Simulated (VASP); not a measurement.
# PaGeAu (P-6m2) in VASP: further runs

PaGeAu is run at these levels: PBEsol; tasks: single point.

Program: VASP 6.6.1. These are calculated values, not measurements. Logs are shortened: lines on timing, memory, paths and dates and some standing lists are left out, and cuts for length are marked.

## Step 1: The cell of the first run

It takes space group P-6m2 (No. 187, hexagonal). Conventional cell: a = 4.147 Å, b = 4.147 Å, c = 4.466 Å, α = 90.00°, β = 90.00°, γ = 120.00°. Pa (site symmetry -6m2) has 6 Ge at 3.27 Å and 6 Au at 3.27 Å and 8 Pa at 4.15 to 4.47 Å within 4.5 Å. Au (site symmetry -6m2) has 3 Ge at 2.39 Å and 6 Pa at 3.27 Å within 3.3 Å. Within 3.3 Å of Ge (site symmetry -6m2) lie 3 Au at 2.39 Å and 6 Pa at 3.27 Å.

## Step 2: Single point, PBEsol, collinear spin

File INCAR:

```
PREC = Accurate
ENCUT = 520
EDIFF = 1E-6
ISMEAR = 0
SIGMA = 0.05
LREAL = F
LASPH = T
NELM = 150
ALGO = Normal
ISIF = 2
LWAVE = F
LCHARG = F
ISPIN = 2
MAGMOM = 2 0 0
LORBIT = 11
LMAXMIX = 6
GGA = PS
NBANDS = 30
```

File KPOINTS:

```
regular mesh
0
Gamma
  6 6 4
```

File POSCAR:

```
PaGeAu
1.0
    4.1465061199      0.0000000000      0.0000000000
   -2.0732530600      3.5909796368      0.0000000000
    0.0000000000      0.0000000000      4.4656087960
Pa Au Ge
1 1 1
Direct
    0.0000000000      0.0000000000      0.0000000000
    0.6666666667      0.3333333333      0.5000000000
    0.3333333333      0.6666666667      0.5000000000
```

Potentials or basis: VASP PAW PBE potentials, release 64 (Pa, Au, Ge_d).

Launch:

```bash
$ cat potpaw_PBE.64/Pa/POTCAR potpaw_PBE.64/Au/POTCAR potpaw_PBE.64/Ge_d/POTCAR > POTCAR
$ mpirun -np 1 vasp_std > vasp.out
```

OUTCAR:

```text
PREC = Accurate
   ENCUT = 520
   EDIFF = 1E-6
   ISMEAR = 0
   LREAL = F
   LASPH = T
   NELM = 150
   ISIF = 2
   ISPIN = 2
   LORBIT = 11
   GGA = PS

 ion  position               nearest neighbor table
   1  0.000  0.000  0.000-   2 3.27   3 3.27   2 3.27   3 3.27   2 3.27   2 3.27   3 3.27   3 3.27
                             2 3.27   2 3.27   3 3.27   3 3.27
   2  0.667  0.333  0.500-   3 2.39   3 2.39   3 2.39   1 3.27   1 3.27   1 3.27   1 3.27   1 3.27
                             1 3.27
   3  0.333  0.667  0.500-   2 2.39   2 2.39   2 2.39   1 3.27   1 3.27   1 3.27   1 3.27   1 3.27
                             1 3.27

  LATTYP: Found a hexagonal cell.
 ALAT       =     4.1465061199
 C/A-ratio  =     1.0769570011

  Lattice vectors:

 A1 = (   4.1465061199,   0.0000000000,   0.0000000000)
 A2 = (  -2.0732530600,   3.5909796368,   0.0000000000)
 A3 = (   0.0000000000,   0.0000000000,   4.4656087960)

Analysis of symmetry for initial positions (statically):
=====================================================================
 Subroutine PRICEL returns:
 Original cell was already a primitive cell.

 Routine SETGRP: Setting up the symmetry group for a
 hexagonal supercell.

 Subroutine GETGRP returns: Found 12 space group operations
 (whereof 12 operations were pure point group operations)
 out of a pool of 24 trial point group operations.

The static configuration has the point symmetry D_3h.

Analysis of symmetry for dynamics (positions and initial velocities):
=====================================================================
 Subroutine PRICEL returns:
 Original cell was already a primitive cell.

 Routine SETGRP: Setting up the symmetry group for a
 hexagonal supercell.

 Subroutine GETGRP returns: Found 12 space group operations
 (whereof 12 operations were pure point group operations)
 out of a pool of 24 trial point group operations.

The dynamic configuration has the point symmetry D_3h.

Analysis of structural, dynamic, and magnetic symmetry:
=====================================================================
 Subroutine PRICEL returns:
 Original cell was already a primitive cell.

 Routine SETGRP: Setting up the symmetry group for a
 hexagonal supercell.

[... 125 lines left out ...]
  Thomas-Fermi vector in A             =   2.485379
   LORBIT       =     11    0 simple, 1 ext, 2 COOP (PROOUT), +10 PAW based schemes
   GGA     = PS    functional components
   LHFCALC =     F    Hartree Fock is set to
   AEXX    =    0.0000 exact exchange contribution
   IVDW    =     0    specifies the selected vdW correction
   LEPSILON=     F    determine dielectric tensor
   LRPA    =     F    only Hartree local field effects (RPA)
 spin polarized calculation
 Gauss-broadening in eV      SIGMA  =   0.05
  energy-cutoff  :      520.00
  volume of cell :       66.49
 maximum number of plane-waves:      1816
 NGX is ok and might be reduce to    32
   NGX = 15   NGY = 15   NGZ = 17

 number of electron      38.0000007 magnetization       0.1339508

 number of electron      38.0000007 magnetization      -0.0041075

 Free energy of the ion-electron system (eV)
  ---------------------------------------------------
  ext. energy  EPLUGINS =         0.00000000
  ---------------------------------------------------
  free energy    TOTEN  =       -19.90885323 eV

  energy without entropy =      -19.90348616  energy(sigma->0) =      -19.90616969

 E-fermi :   9.1004     XC(G=0): -11.6624

 val. band max:        9.0816121928   @ k =   0.3333   0.1667   0.0000
 cond. band min:       9.1035361065   @ k =   0.5000   0.0000   0.0000
 fundamental gap:      0.0219239137
 Fermi energy:         9.1004451282

 spin component 1

 k-point     1 :       0.0000    0.0000    0.0000
  band No.  band energies     occupation
      1     -33.5445      1.00000
      2     -15.1317      1.00000
      3     -15.1317      1.00000
      4     -15.0939      1.00000
      5     -15.0858      1.00000
      6     -15.0858      1.00000
[... 682 lines left out ...]
     29      13.6478      0.00000
     30      14.5814      0.00000
 Fermi energy:         9.1004451282

 spin component 2

 k-point     1 :       0.0000    0.0000    0.0000
  band No.  band energies     occupation
      1     -33.5465      1.00000
      2     -15.1317      1.00000
      3     -15.1317      1.00000
      4     -15.0939      1.00000
      5     -15.0858      1.00000
      6     -15.0858      1.00000
[... 682 lines left out ...]
     29      13.6466      0.00000
     30      14.5804      0.00000

------------------------ aborting loop because EDIFF is reached ----------------------------------------

  FORCE on cell =-STRESS in cart. coord.  units (eV):
  Direction    XX          YY          ZZ          XY          YZ          ZX
  --------------------------------------------------------------------------------------
  -------------------------------------------------------------------------------------
  Total        1.0472204      1.0472204     -6.7723228     -0.0000000      0.0000000      0.0000000
  in kB       25.2332236     25.2332236   -163.1820192     -0.0000000      0.0000000      0.0000000
  external PRESSURE =     -37.5718573 kB  Pullay stress =       0.0000000 kB

 VOLUME and BASIS-vectors are now :
 -----------------------------------------------------------------------------
  energy-cutoff  :      520.00
  volume of cell :       66.49
      direct lattice vectors                 reciprocal lattice vectors
     4.146506120  0.000000000  0.000000000     0.241166894  0.139237771  0.000000000
    -2.073253060  3.590979637  0.000000000     0.000000000  0.278475542  0.000000000
     0.000000000  0.000000000  4.465608796     0.000000000  0.000000000  0.223933633

 POSITION                                       TOTAL-FORCE (eV/Angst)
 -----------------------------------------------------------------------------------
      0.00000      0.00000      0.00000         0.000000     -0.000000      0.000000
      2.07325      1.19699      2.23280         0.000000     -0.000000      0.000000
     -0.00000      2.39399      2.23280        -0.000000      0.000000      0.000000
 -----------------------------------------------------------------------------------
    total drift:                               -0.000005      0.000003     -0.000000

  FREE ENERGIE OF THE ION-ELECTRON SYSTEM (eV)
  ---------------------------------------------------
  free  energy   TOTEN  =       -19.9088532311 eV

  energy  without entropy=      -19.9034861573  energy(sigma->0) =      -19.90616969

 total charge

# of ion       s       p       d       f       tot
--------------------------------------------------
    1        2.131   5.884   1.078   1.200  10.293
    2        0.716   0.671   8.573   0.000   9.960
    3        1.101   1.321  10.088   0.000  12.510
--------------------------------------------------
tot          3.948   7.876  19.739   1.200  32.763

 magnetization (x)

# of ion       s       p       d       f       tot
--------------------------------------------------
    1       -0.000  -0.000  -0.000  -0.003  -0.003
    2        0.000  -0.000   0.000   0.000   0.000
    3        0.000   0.000  -0.000   0.000   0.000
--------------------------------------------------
tot         -0.000  -0.000  -0.000  -0.003  -0.003
```

OSZICAR:

```text
N       E                     dE             d eps       ncg     rms          rms(c)
DAV:   1     0.357584367461E+03    0.35758E+03   -0.16852E+04  2936   0.242E+03
DAV:   2     0.349023881109E+02   -0.32268E+03   -0.29960E+03  2648   0.567E+02
DAV:   3    -0.178548865362E+02   -0.52757E+02   -0.50875E+02  2826   0.148E+02
[... 13 lines left out ...]
DAV:  17    -0.199088418282E+02   -0.44673E-05   -0.80311E-06  3894   0.128E-02    0.177E-02
DAV:  18    -0.199088462808E+02   -0.44526E-05   -0.10127E-05  3964   0.136E-02    0.132E-02
DAV:  19    -0.199088513020E+02   -0.50212E-05   -0.28012E-05  4076   0.227E-02    0.774E-03
DAV:  20    -0.199088525216E+02   -0.12196E-05   -0.53758E-06  3736   0.100E-02    0.536E-03
DAV:  21    -0.199088532311E+02   -0.70955E-06   -0.57961E-06  3428   0.104E-02
   1 F= -.19908853E+02 E0= -.19906170E+02  d E =-.536707E-02  mag=    -0.0022
```

stdout:

```text
POSCAR found type information on POSCAR PaAuGe
 POSCAR found :  3 types and       3 ions
 scaLAPACK will be used
 -----------------------------------------------------------------------------
|                                                                             |
|                                                                             |
|     You enforced a specific xc type in the INCAR file but a different       |
|     I HOPE YOU KNOW WHAT YOU ARE DOING!                                     |
|                                                                             |
 -----------------------------------------------------------------------------

 LDA part: xc-table for (Slater+PW92), standard interpolation
 POSCAR, INCAR and KPOINTS ok, starting setup
 FFT: planning ... GRIDC
 FFT: planning ... GRID_SOFT
 FFT: planning ... GRID
 WAVECAR not read
 entering main loop
```

Run time: 1.9 min. Hardware: 1 thread of AMD EPYC 7R13 (Zen 3), shared host; peak memory 0.24 GiB.

Results:

| Item | Value |
| --- | --- |
| Free energy | -19.9089 eV |
| Pressure | -3.8 GPa |
| Band gap on the k mesh | 0.02 eV (least direct gap 0.04 eV) |
| Net moment | 0.00 μB per cell |
| Valence electrons inside the program's atomic spheres | Pa 10.29; Au 9.96; Ge 12.51 |

Caveat: the stress differs along the axes, from -16 to 3 GPa; the PAW data sets were made with another functional, which shifts forces and pressure a little; spin-orbit coupling is left out, which moves the levels of the heavy elements.

## Step 3: Single point, PBEsol, collinear spin

This run uses another cell than the first one, of 20.59 Å³/atom.

File INCAR:

```
ALGO     = Normal         # electronic algorithm
EDIFF    = 1E-6           # SCF threshold, eV
ENCUT    = 520            # plane-wave cutoff, eV
GGA      = PS             # functional
ISIF     = 2              # what is computed and relaxed
ISMEAR   = 0              # smearing method
ISPIN    = 2              # spin polarisation
LASPH    = T              # aspherical terms in the spheres
LCHARG   = F              # write CHGCAR
LMAXMIX  = 6              # l up to which the mixer works
LORBIT   = 11             # projections on sites
LREAL    = F              # projectors in reciprocal space
LWAVE    = F              # write WAVECAR
MAGMOM   = 0.05 0 0       # initial moments
NBANDS   = 30             # bands
NELM     = 150            # most SCF steps
PREC     = Accurate       # precision mode
SIGMA    = 0.05           # smearing width, eV
```

File KPOINTS:

```
k-points
0
Gamma
  8 8 8
```

File POSCAR:

```
PaGeAu
1.0
    4.3098574164      0.0000000000      0.0000000000
   -2.1549287082      3.7324460093      0.0000000000
    0.0000000000      0.0000000000      3.8397760160
Pa Au Ge
1 1 1
Direct
    0.0000000000      0.0000000000      0.0000000000
    0.6666666667      0.3333333333      0.5000000000
    0.3333333333      0.6666666667      0.5000000000
```

Potentials or basis: VASP PAW PBE potentials, release 64 (Pa, Au, Ge_d).

Launch:

```bash
$ cat potpaw_PBE.64/Pa/POTCAR potpaw_PBE.64/Au/POTCAR potpaw_PBE.64/Ge_d/POTCAR > POTCAR
$ mpirun -np 1 vasp_std > vasp.out
```

Wall time 2.4 min (1 thread of AMD EPYC 7R13 (Zen 3), shared host); peak memory 0.3 GiB.

Results (log left out):

```
Free energy                                           : -20.4439 eV
Pressure                                              : -0.4 GPa
Band gap on the k mesh                                : 0.02 eV (least direct gap 0.13 eV)
Net moment                                            : 0.00 μB per cell
Valence electrons inside the program's atomic spheres : Pa 10.47; Au 9.92; Ge 12.49
```

Stress tensor (GPa, compression positive):
```
-0.45  0.00  0.00
 0.00 -0.45  0.00
 0.00  0.00 -0.26
```

Levels at points of the mesh, in eV from the valence-band top:
Spin up:
| k point | band 17 | band 18 | band 19 | band 20 | band 21 | band 22 |
| --- | --- | --- | --- | --- | --- | --- |
| (0.00, 0.00, 0.00) | -1.40 | -1.40 | -0.63 | 0.29 | 0.38 | 0.38 |
| (0.50, 0.00, 0.00) | -1.70 | -0.73 | -0.58 | 0.19 | 0.31 | 0.33 |
| (0.00, 0.00, 0.50) | -0.77 | -0.77 | -0.31 | 0.30 | 0.74 | 0.74 |
| (0.50, 0.00, 0.50) | -3.28 | -2.19 | -0.66 | 0.22 | 0.36 | 0.44 |
Spin down:
```csv
k point,band 15,band 16,band 17,band 18,band 19,band 20,band 21,band 22,band 23,band 24
"(0.00, 0.00, 0.00)",-5.56,-1.62,-1.40,-1.40,-0.63,0.29,0.38,0.38,0.61,0.61
"(0.50, 0.00, 0.00)",-5.63,-5.36,-1.70,-0.73,-0.58,0.19,0.31,0.33,0.53,0.57
"(0.00, 0.00, 0.50)",-5.03,-4.47,-0.77,-0.77,-0.31,0.30,0.74,0.74,0.75,1.04
"(0.50, 0.00, 0.50)",-4.77,-4.08,-3.28,-2.19,-0.66,0.22,0.36,0.44,0.62,0.64
```

Caveat: the PAW data sets were made with another functional, which shifts forces and pressure a little; spin-orbit coupling is left out, which moves the levels of the heavy elements.

The gap in the log of VASP goes by the Fermi energy; the results here count the filled bands.